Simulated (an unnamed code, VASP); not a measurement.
SnO2 in VASP and in the unnamed code

```
Sn O
1.0
     1.61709    0.93363    4.80059
    -1.61709    0.93363    4.80059
     0.00000   -1.86726    4.80059
Sn O
1 2
Direct
  0.50000 0.50000 0.50000
  0.76283 0.76283 0.76283
  0.23717 0.23717 0.23717
```

Alike in both runs: task relaxation of cell and atoms; functional revPBE; k mesh 10 × 10 × 10; occupations fermi-dirac, width 0.05 eV; no spin polarisation.

|  | VASP | unnamed code |
| --- | --- | --- |
| version | VASP 6.6.1 | unnamed code |
| potentials or method | VASP PAW PBE potentials, release 64 (Sn_d, O) | unnamed-code PAW |
| plane-wave cutoff (eV) | 600 | 420 |
| valence electrons in the cell | 26 | 26 |

The unnamed code gave:

```
gap on the k mesh at the Fermi level, each at its own relaxed structure (eV) : 2.42
relaxed volume (Å³/atom)                                                     : 18.42
relaxed length of the cell vector where the two differ most in proportion (Å)              : 6.351
```

Task: What did VASP give for the same quantities?

Result: gap on the k mesh at the Fermi level, each at its own relaxed structure (eV): 2.22; relaxed volume (Å³/atom): 16.65; relaxed length of the cell vector where the two differ most in proportion (Å): 5.778.

VASP's potentials were made for PBE, not for revPBE. One of these differences is far larger than is usual between the two programs; its cause wasn't traced.

Noted on the unnamed code's run: the volume moved by over 15 %; the plane-wave basis is chosen anew once the cell has moved, so the energies of steps on either side of that aren't comparable.

Time and hardware:

|  | VASP | unnamed code |
| --- | --- | --- |
| wall time | not given | 111 s |
| run on | 1 core | 2 threads |
| processor | Intel Xeon Platinum 8375C (Ice Lake) | Arm Neoverse V2 |
| launch command | `mpirun -np 1 vasp_std > vasp.out` | `dft run input.yaml --threads 2 --pin off --max-ram 5632MiB --backend cpu --events-out ev --progress --plain --runs-dir out` |

Each run was timed once on a host shared with other jobs, which can slow it. The unnamed code's time covers its whole relaxation, of 36 steps. The unnamed code was a development build.
